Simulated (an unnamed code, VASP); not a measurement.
**Two plane-wave programs on LaFeGe**

```
La Ge Fe
1.0
     4.14542    0.00000    0.00000
    -2.07271    3.59004    0.00000
     0.00000    0.00000    4.19829
La Ge Fe
1 1 1
Direct
  0.00000 0.00000 0.00000
  0.66667 0.33333 0.50000
  0.33333 0.66667 0.50000
```

Alike in both runs: task single point; functional PBE; k mesh 7 × 7 × 6; occupations fermi-dirac, width 0.05 eV; collinear spin.

|  | VASP | unnamed code |
| --- | --- | --- |
| version | VASP 6.6.1 | unnamed code |
| potentials or method | VASP PAW PBE potentials, release 64 (La, Ge_d, Fe) | unnamed-code PAW |
| plane-wave cutoff (eV) | 520 | 420 |
| valence electrons in the cell | 33 | 41 |

VASP gave:

| Quantity | Value |
| --- | --- |
| gap on the k mesh at the Fermi level (eV) | none |
| pressure (GPa) | 4.2 |
| traceless stress, the component that is largest in VASP (GPa) | -0.88 |
| net moment per atom (μB) | 0.57 |
| size of the moment on the site where the two differ most (μB) | 1.83 |

Q: What did the unnamed code give for the same quantities?

A: gap on the k mesh at the Fermi level (eV): none; pressure (GPa): 4.3; traceless stress, the component that is largest in VASP (GPa): -0.79; net moment per atom (μB): 0.57; size of the moment on the site where the two differ most (μB): 1.78.

Site moments also hang on the region over which each program counts them. A gap of «none» marks a metal or a gap that the smearing closes. VASP's potentials hold 33 valence electrons a cell and the unnamed code's 41, so a difference there can come from the potentials and not from the codes.

Neither program's run includes spin-orbit coupling.

Run times:

|  | VASP | unnamed code |
| --- | --- | --- |
| wall time | not given | 13 s |
| run on | 1 core | 2 threads |
| processor | Intel Xeon Platinum 8259CL (Skylake/Cascade Lake) | Arm Neoverse V1 |
| launch command | `mpirun -np 1 vasp_std > vasp.out` | `dft run input.yaml --threads 2 --pin off --max-ram 5120MiB --backend cpu --events-out ev --progress --plain --runs-dir out` |

Each time is that of a single run on a shared host, so it is rough. A run may also have computed things that aren't shown. The unnamed code was a development build.
